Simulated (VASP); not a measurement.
# BiTe in VASP: notebook, part 2 of 2

VASP 6.6.1.

## 3. Single point, r2SCAN

POSCAR reads:

```
BiTe
1.0
    4.5725400051      0.0000000000      0.0000000000
   -2.2862700025      3.9599358042      0.0000000000
    0.0000000000      0.0000000000     24.3336582008
Te Bi
3 3
Direct
    0.3333333333      0.6666666667      0.3082150632
    0.0000000000      0.0000000000      0.4616430126
    0.6666666667      0.3333333333      0.6150709621
    0.6666666667      0.3333333333      0.3849290379
    0.3333333333      0.6666666667      0.5383569874
    0.0000000000      0.0000000000      0.6917849368
```

INCAR.step1 reads:

```
  PREC = Accurate
  ENCUT = 520
  ISMEAR = 0
  SIGMA = 0.5
  LREAL = False
  LASPH = True
  NELM = 60
  LDIPOL = True
  IDIPOL = 3
  DIPOL = 0.5 0.5 0.500
  NBANDS = 40
  GGA = PE
  ALGO = Normal
  EDIFF = 1E-4
  LWAVE = True
  LCHARG = False
```

INCAR.step2 reads:

```
  PREC = Accurate
  ENCUT = 520
  EDIFF = 1E-6
  ISMEAR = 0
  SIGMA = 0.5
  LREAL = False
  LASPH = True
  NELM = 60
  ALGO = Normal
  ISIF = 2
  LWAVE = False
  LCHARG = False
  LDIPOL = True
  IDIPOL = 3
  DIPOL = 0.5 0.5 0.500
  METAGGA = R2SCAN
  LMIXTAU = True
  NBANDS = 40
  ISTART = 1
```

KPOINTS reads:

```
Automatic mesh
0
Gamma
  9 9 1
```

Potentials or basis: VASP PAW PBE potentials, release 64 (Te, Bi_d).

The run is started by

```sh
$ cat potpaw_PBE.64/Te/POTCAR potpaw_PBE.64/Bi_d/POTCAR > POTCAR
$ cp INCAR.step1 INCAR
$ mpirun -np 1 vasp_std > vasp.out
$ cp INCAR.step2 INCAR
$ mpirun -np 1 vasp_std > vasp.out
```

OUTCAR:

```text
PREC = Accurate
   ENCUT = 520
   EDIFF = 1E-6
   ISMEAR = 0
   LREAL = False
   LASPH = True
   NELM = 60
   ISIF = 2
   METAGGA = R2SCAN
   ISTART = 1

 ion  position               nearest neighbor table
   1  0.333  0.667  0.308-   4 3.23   4 3.23   4 3.23
   2  0.000  0.000  0.462-   4 3.23   4 3.23   4 3.23   5 3.23   5 3.23   5 3.23
   3  0.667  0.333  0.615-   5 3.23   6 3.23   5 3.23   6 3.23   6 3.23   5 3.23
   4  0.667  0.333  0.385-   1 3.23   2 3.23   1 3.23   2 3.23   2 3.23   1 3.23
   5  0.333  0.667  0.538-   3 3.23   3 3.23   3 3.23   2 3.23   2 3.23   2 3.23
   6  0.000  0.000  0.692-   3 3.23   3 3.23   3 3.23

  LATTYP: Found a hexagonal cell.
 ALAT       =     4.5725400051
 C/A-ratio  =     5.3216938887

  Lattice vectors:

 A1 = (   4.5725400051,   0.0000000000,   0.0000000000)
 A2 = (  -2.2862700025,   3.9599358042,   0.0000000000)
 A3 = (   0.0000000000,   0.0000000000,  24.3336582008)

Analysis of symmetry for initial positions (statically):
=====================================================================
 Subroutine PRICEL returns:
 Original cell was already a primitive cell.

 Routine SETGRP: Setting up the symmetry group for a
 hexagonal supercell.

 Subroutine GETGRP returns: Found  6 space group operations
 (whereof  6 operations were pure point group operations)
 out of a pool of 24 trial point group operations.

The static configuration has the point symmetry C_3v.

Analysis of symmetry for dynamics (positions and initial velocities):
=====================================================================
 Subroutine PRICEL returns:
 Original cell was already a primitive cell.

 Routine SETGRP: Setting up the symmetry group for a
 hexagonal supercell.

 Subroutine GETGRP returns: Found  6 space group operations
 (whereof  6 operations were pure point group operations)
 out of a pool of 24 trial point group operations.

The dynamic configuration has the point symmetry C_3v.

 Subroutine INISYM returns: Found  6 space group operations
[... 120 lines left out ...]
   IVDW    =     0    specifies the selected vdW correction
   LEPSILON=     F    determine dielectric tensor
   LRPA    =     F    only Hartree local field effects (RPA)
 non-spin polarized calculation
 Gauss-broadening in eV      SIGMA  =   0.50
  energy-cutoff  :      520.00
  volume of cell :      440.61
 maximum number of plane-waves:     11965
 NGX is ok and might be reduce to    36

 number of electron      62.9999987 magnetization

 dipolmoment           0.000000      0.000000     -0.072745 electrons x Angstroem

 Free energy of the ion-electron system (eV)
  ---------------------------------------------------
  ext. energy  EPLUGINS =         0.00000000
  ---------------------------------------------------
  free energy    TOTEN  =      -251.26941801 eV

  energy without entropy =     -250.60663430  energy(sigma->0) =     -250.93802615

 E-fermi :   0.4741     XC(G=0):  -5.1772

 val. band max:        0.4704021900   @ k =   0.1111   0.0000   0.0000
 cond. band min:       0.5187362950   @ k =   0.4444   0.0000   0.0000
 fundamental gap:      0.0483341050
 Fermi energy:         0.4740815492

 k-point     1 :       0.0000    0.0000    0.0000
  band No.  band energies     occupation
      1     -23.6167      2.00000
      2     -23.6167      2.00000
      3     -23.6100      2.00000
      4     -23.6084      2.00000
      5     -23.6084      2.00000
      6     -23.4978      2.00000
[... 505 lines left out ...]
     39       4.0653      0.00000
     40       6.0643      0.00000

------------------------ aborting loop because EDIFF is reached ----------------------------------------

 vacuum level on the upper side and lower side of the slab       (xc-potential included)        -0.348         0.363

  FORCE on cell =-STRESS in cart. coord.  units (eV):
  Direction    XX          YY          ZZ          XY          YZ          ZX
  --------------------------------------------------------------------------------------
  -------------------------------------------------------------------------------------
  Total       -3.3069965     -3.3069965     -1.6100383     -0.0000000      0.0000000      0.0000000
  in kB      -12.0251709    -12.0251709     -5.8545527     -0.0000000      0.0000000      0.0000000
  external PRESSURE =      -9.9682982 kB  Pullay stress =       0.0000000 kB

 VOLUME and BASIS-vectors are now :
 -----------------------------------------------------------------------------
  energy-cutoff  :      520.00
  volume of cell :      440.61
      direct lattice vectors                 reciprocal lattice vectors
     4.572540005  0.000000000  0.000000000     0.218696829  0.126264673  0.000000000
    -2.286270002  3.959935804  0.000000000     0.000000000  0.252529346  0.000000000
     0.000000000  0.000000000 24.333658201     0.000000000  0.000000000  0.041095342

 POSITION                                       TOTAL-FORCE (eV/Angst)
 -----------------------------------------------------------------------------------
     -0.00000      2.63996      7.50000         0.000000     -0.000000      1.009657
      0.00000      0.00000     11.23346        -0.000000     -0.000000      0.156448
      2.28627      1.31998     14.96693         0.000000     -0.000000      0.173674
      2.28627      1.31998      9.36673         0.000000      0.000000     -1.285179
     -0.00000      2.63996     13.10019        -0.000000     -0.000000      0.132340
      0.00000      0.00000     16.83366         0.000000     -0.000000     -0.186940
 -----------------------------------------------------------------------------------
    total drift:                                0.000001      0.000000      0.007431

  FREE ENERGIE OF THE ION-ELECTRON SYSTEM (eV)
  ---------------------------------------------------
  free  energy   TOTEN  =      -251.2694180061 eV

  energy  without entropy=     -250.6066342973  energy(sigma->0) =     -250.93802615

 vacuum level on the upper side and lower side of the slab         4.761         5.487
```

OUTCAR.step1:

```text
PREC = Accurate
   ENCUT = 520
   ISMEAR = 0
   LREAL = False
   LASPH = True
   NELM = 60
   GGA = PE
   EDIFF = 1E-4

 ion  position               nearest neighbor table
[... 742 lines left out ...]
      0.00000      0.00000     16.83366         0.000000     -0.000000     -0.117417
 -----------------------------------------------------------------------------------
    total drift:                                0.000000      0.000000      0.001598

  FREE ENERGIE OF THE ION-ELECTRON SYSTEM (eV)
  ---------------------------------------------------
  free  energy   TOTEN  =       -20.8396617415 eV

  energy  without entropy=      -20.1613367206  energy(sigma->0) =      -20.50049923

 vacuum level on the upper side and lower side of the slab         4.399         5.111
```

OSZICAR.step1:

```text
N       E                     dE             d eps       ncg     rms          rms(c)
DAV:   1     0.562919921235E+03    0.56292E+03   -0.27636E+04  1128   0.132E+03
DAV:   2     0.309085834933E+02   -0.53201E+03   -0.52075E+03  1112   0.327E+02
DAV:   3    -0.187751383815E+02   -0.49684E+02   -0.48745E+02  1168   0.125E+02
DAV:   4    -0.210522936111E+02   -0.22772E+01   -0.22634E+01  1264   0.282E+01
DAV:   5    -0.211183244872E+02   -0.66031E-01   -0.66004E-01  1392   0.451E+00    0.911E+00
DAV:   6    -0.218560782858E+02   -0.73775E+00   -0.64522E+00  1168   0.125E+01    0.753E+00
DAV:   7    -0.224319198698E+02   -0.57584E+00   -0.18635E+01  1144   0.117E+01    0.680E+00
DAV:   8    -0.209936320098E+02    0.14383E+01   -0.36263E+00  1152   0.589E+00    0.162E+00
DAV:   9    -0.208472381834E+02    0.14639E+00   -0.33822E-01  1096   0.246E+00    0.104E+00
DAV:  10    -0.208416686867E+02    0.55695E-02   -0.11489E-01  1160   0.106E+00    0.860E-01
DAV:  11    -0.208415219244E+02    0.14676E-03   -0.11434E-02  1128   0.392E-01    0.888E-01
DAV:  12    -0.208419776954E+02   -0.45577E-03   -0.12593E-03  1016   0.147E-01    0.833E-01
DAV:  13    -0.208417158188E+02    0.26188E-03   -0.41726E-04   984   0.143E-01    0.646E-01
DAV:  14    -0.208404311092E+02    0.12847E-02   -0.48240E-03  1192   0.507E-01    0.613E-01
DAV:  15    -0.208402438156E+02    0.18729E-03   -0.12363E-03  1008   0.156E-01    0.435E-01
DAV:  16    -0.208400289728E+02    0.21484E-03   -0.10088E-04   712   0.582E-02    0.325E-01
DAV:  17    -0.208396672657E+02    0.36171E-03   -0.76583E-04   920   0.114E-01    0.575E-02
DAV:  18    -0.208396617415E+02    0.55243E-05   -0.10644E-04   680   0.450E-02
   1 F= -.20839662E+02 E0= -.20500499E+02  d E =-.678325E+00
```

Wall time 37 min (1 thread of Intel Xeon Platinum 8259CL at 2.50GHz (Skylake/Cascade Lake), shared host); peak memory 0.7 GiB.

What came out:

```yaml
Free_energy: -251.2694 eV
Largest_force: 1.285 eV/Å
Band_gap_on_the_k_mesh: zero (an odd number of electrons rules out a gap without spin polarisation)
```

Forces in eV/Å, atoms in the order of the input:
```
Te   0.000  0.000  1.010
Te   0.000  0.000  0.156
Te   0.000  0.000  0.174
Bi   0.000  0.000 -1.285
Bi   0.000  0.000  0.132
Bi   0.000  0.000 -0.187
```

Caveat: so wide a smearing shifts energies and pressures; the PAW data sets were made with another functional, which shifts forces and pressure a little; spin-orbit coupling is left out, which moves the levels of the heavy elements; an odd number of electrons without spin polarisation forces a metal; a magnetic or distorted state may lie lower.

The gap in the log of VASP goes by the Fermi energy; the results here count the filled bands.